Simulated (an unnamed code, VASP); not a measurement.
# One calculation of ZnSe, two programs

File POSCAR:

```
ZnSe
1.0
    4.1077020000      0.0000000000      0.0000000000
    0.0000000000      4.1077020000      0.0000000000
    0.0000000000      0.0000000000      6.0703500000
Se Zn
2 2
Direct
    0.5000000000      0.0000000000      0.7537200000
    0.0000000000      0.5000000000      0.2462800000
    0.5000000000      0.5000000000      0.0000000000
    0.0000000000      0.0000000000      0.0000000000
```

INCAR.step1

```
SYSTEM = ZnSe
  PREC = Accurate
  ENCUT = 520
  EDIFF = 1E-5
  ISMEAR = -1
  SIGMA = 0.05
  LREAL = .FALSE.
  LASPH = .TRUE.
  NELM = 80
  ALGO = Normal
  ISIF = 2
  LWAVE = .TRUE.
  LCHARG = .FALSE.
  GGA = PE
  NBANDS = 26
```

File INCAR.step2:

```
SYSTEM = ZnSe
  PREC = Accurate
  ENCUT = 520
  EDIFF = 1E-7
  ISMEAR = -1
  SIGMA = 0.05
  LREAL = .FALSE.
  LASPH = .TRUE.
  NELM = 80
  ALGO = Normal
  ISIF = 2
  LWAVE = .FALSE.
  LCHARG = .FALSE.
  GGA = PE
  LHFCALC = .TRUE.
  AEXX = 0.15
  HFSCREEN = 0.2
  PRECFOCK = Normal
  ISTART = 1
  NBANDS = 26
```

File KPOINTS:

```
Automatic mesh
0
G
  4 4 3
  0 0 0
```

input.yaml

```yaml
crystal:
  lattice:
    - [4.107702, 0.0, 0.0]
    - [0.0, 4.107702, 0.0]
    - [0.0, 0.0, 6.07035]
  atoms:
    - { symbol: Se, position: [0.5, 0.0, 0.75372] }
    - { symbol: Se, position: [0.0, 0.5, 0.24628] }
    - { symbol: Zn, position: [0.5, 0.5, 0.0] }
    - { symbol: Zn, position: [0.0, 0.0, 0.0] }
hamiltonian:
  xc: { exchange: pbe, correlation: pbe, exx: { coeff: 0.15, omega: 0.2 } }
  pseudopotentials: { kind: paw }
kpoints:
  mp_grid: { grid: [4, 4, 3] }
scf:
  occupations: { method: fermi_dirac, width: 0.05 }
output:
  forces: true
  stress: true
  eigenvalues: true
```

Alike in both runs: task single point; functional PBE-based screened hybrid with a share of 0.15 of exact exchange and HFSCREEN = 0.2; k mesh 4 × 4 × 3; occupations fermi-dirac, width 0.05 eV; no spin polarisation.

|  | VASP | unnamed code |
| --- | --- | --- |
| version | VASP 6.6.1 | unnamed code |
| potentials or method | VASP PAW PBE potentials, release 64 (Se, Zn) | unnamed-code PAW |
| plane-wave cutoff (eV) | 520 | 420 |
| valence electrons in the cell | 36 | 56 |

The unnamed code gave:

| Item | Value |
| --- | --- |
| gap on the k mesh at the Fermi level (eV) | 2.55 |
| least direct gap on the mesh (eV) | 2.55 |
| pressure (GPa) | -0.7 |
| traceless stress, the component that is largest in VASP (GPa) | -0.46 |
| rms of the force components (eV/Å) | 0.114 |

Problem. What did VASP give for the same quantities?

Solution. gap on the k mesh at the Fermi level (eV): 2.54; least direct gap on the mesh (eV): 2.54; pressure (GPa): -0.6; traceless stress, the component that is largest in VASP (GPa): -0.45; rms of the force components (eV/Å): 0.105.

VASP's potentials were made for PBE, not for PBE-based screened hybrid. Atom by atom the forces differ by 0.009 eV/Å (rms over components). The functional is the same, so the differences come from potentials, cutoffs and numerics. VASP's potentials hold 36 valence electrons a cell and the unnamed code's 56, so a difference there can come from the potentials and not from the codes.

Noted on the unnamed code's run: odd divisions of the mesh miss points on the zone boundary, where band edges often lie, so the gap on the mesh can be too wide.

Cost of the runs:

|  | VASP | unnamed code |
| --- | --- | --- |
| wall time | not given | 34 s |
| run on | 1 core | 2 threads |
| processor | virtual AMD Turin | AMD EPYC 7R13 (Zen 3) |
| launch command | `mpirun -np 1 vasp_std > vasp.out` | `dft run input.yaml --threads 2 --pin off --max-ram 5632MiB --backend cpu --events-out ev --progress --plain --runs-dir out` |

Each run was timed once on a shared host, so it is rough. A time includes anything else that the run computed. The unnamed code was a development build. These times show the scale of the cost.
